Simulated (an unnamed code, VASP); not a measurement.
# Co: VASP beside the unnamed code

```
Co
1.0
     2.48496    0.00000    0.00000
    -1.24248    2.15204    0.00000
     0.00000    0.00000    4.03571
Co
2
Direct
  0.33333 0.66667 0.25000
  0.66667 0.33333 0.75000
```

Change from the starting cell: volume scaled by 0.96.

Alike in both runs: task single point; functional PBEsol; k mesh 19 × 19 × 10; occupations fermi-dirac, width 0.05 eV; collinear spin.

```csv
,VASP,unnamed code
version,VASP 6.6.1,unnamed code
potentials or method,"VASP PAW PBE potentials, release 64 (Co), cutoff 520 eV","all-electron LAPW, scalar-relativistic"
```

```csv
,VASP,unnamed code,unnamed code less VASP
pressure (GPa),-9.5,-8.9,+0.67
"traceless stress, the component that is largest in VASP (GPa)",-1.14,-1.10,+0.041
net moment per atom (μB),1.60,1.61,+0.009
size of the moment on the site where the two differ most (μB),1.61,1.66,+0.044
```

VASP's potentials were made for PBE, not for PBEsol. Site moments also hang on the region over which each program counts them. The unnamed code ran all-electron here, and VASP with PAW potentials.

Run times:

- unnamed code: 115 s of wall time on 1 thread of an Arm Neoverse V2, started by `dft run input.yaml --threads 1 --pin off --max-ram 3072MiB --backend cpu --events-out ev --progress --plain --runs-dir out`.

Each time is that of a single run on a shared host, so it is rough. A time includes anything else that the run computed. The unnamed code was a development build.
